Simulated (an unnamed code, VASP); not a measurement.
# YHf2Ge3: VASP beside the unnamed code

Contents of INCAR:

```
SYSTEM = YHf2Ge3
ALGO     = Normal         ! electronic algorithm
EDIFF    = 1E-7           ! SCF threshold, eV
EDIFFG   = -0.04          ! ionic threshold
ENCUT    = 600            ! plane-wave cutoff, eV
GGA      = PE             ! functional
IBRION   = 2              ! ionic algorithm
ISIF     = 3              ! what is computed and relaxed
ISMEAR   = 0              ! smearing method
LASPH    = .TRUE.         ! aspherical terms in the spheres
LCHARG   = .FALSE.        ! write CHGCAR
LREAL    = .FALSE.        ! projectors in reciprocal space
LWAVE    = .FALSE.        ! write WAVECAR
NELM     = 100            ! most SCF steps
NSW      = 90             ! ionic steps
PREC     = Accurate       ! precision mode
SIGMA    = 0.1            ! smearing width, eV
```

Contents of KPOINTS:

```
k-points
0
G
  3 3 6
  0 0 0
```

POSCAR

```
YHf2Ge3
1.0
    6.2624405900      0.0000000000      0.0000000000
   -3.1312202900      5.4234326400      0.0000000000
    0.0000000000      0.0000000000      3.4303815100
Y Hf Ge
1 2 3
Direct
    0.0000000000      0.0000000000      0.0000000000
    0.3333333300      0.6666666700      0.0000000000
    0.6666666700      0.3333333300      0.0000000000
    0.5000000000      0.0000000000      0.5000000000
    0.5000000000      0.5000000000      0.5000000000
    0.0000000000      0.5000000000      0.5000000000
```

Input for the unnamed code:

```yaml
crystal:
  lattice:
    - [6.26244059, 0.0, 0.0]
    - [-3.13122029, 5.42343264, 0.0]
    - [0.0, 0.0, 3.43038151]
  atoms:
    - { symbol: "Y", position: [0.0, 0.0, 0.0] }
    - { symbol: Hf, position: [0.33333333, 0.66666667, 0.0] }
    - { symbol: Hf, position: [0.66666667, 0.33333333, 0.0] }
    - { symbol: Ge, position: [0.5, 0.0, 0.5] }
    - { symbol: Ge, position: [0.5, 0.5, 0.5] }
    - { symbol: Ge, position: [0.0, 0.5, 0.5] }
basis:
  ecutwfc: 420
kpoints:
  mp_grid: { grid: [3, 3, 6] }
hamiltonian:
  xc: pbe
scf:
  occupations: { method: gaussian, width: 0.1 }
  lower_state_search: "off"
output:
  forces: true
  stress: true
  eigenvalues: true
relax:
  adjacent_minimum: "off"
  f_tol: 0.04
  max_steps: 70
  cell: { stress_tol: 0.4 }
```

Change from the starting cell: species swapped into the TbB2Ru3 type (P6/mmm, No. 191).

Alike in both runs: task relaxation of cell and atoms; functional PBE; k mesh 3 × 3 × 6; occupations gaussian, width 0.1 eV; no spin polarisation.

```csv
,VASP,unnamed code
version,VASP 6.6.1,unnamed code
potentials or method,"VASP PAW PBE potentials, release 64 (Y_sv, Hf_pv, Ge_d)","scalar-relativistic, plane waves, PAW"
plane-wave cutoff (eV),600,420
valence electrons in the cell,73,105
```

The unnamed code gave:

```
gap on the k mesh at the Fermi level, each at its own relaxed structure (eV)  : none
relaxed volume (Å³/atom)                                                      : 21.24
relaxed length of the cell vector where the two differ most in proportion (Å) : 4.494
```

Which values does VASP return?

gap on the k mesh at the Fermi level, each at its own relaxed structure (eV): none; relaxed volume (Å³/atom): 21.21; relaxed length of the cell vector where the two differ most in proportion (Å): 4.484.

A gap of «none» marks a metal or a gap that the smearing closes. VASP's potentials hold 73 valence electrons a cell and the unnamed code's 105, so a difference there can come from the potentials and not from the codes.

The k mesh is coarse, so the values compare programs but aren't converged. Neither program's run includes spin-orbit coupling.

Run times:

|  | VASP | unnamed code |
| --- | --- | --- |
| wall time | not given | 62 s |
| run on | 1 core | 1 thread |
| processor | Intel Xeon 8259CL | Intel Xeon 6975P-C (Granite Rapids) |
| launch command | `mpirun -np 1 vasp_std > vasp.out` | `dft run input.yaml --threads 1 --pin off --max-ram 2560MiB --backend cpu --events-out ev --progress --plain --runs-dir out` |

Each run was timed once on a host shared with other jobs, which can slow it. The unnamed code's time covers its whole relaxation, of 17 steps. The unnamed code was a development build.
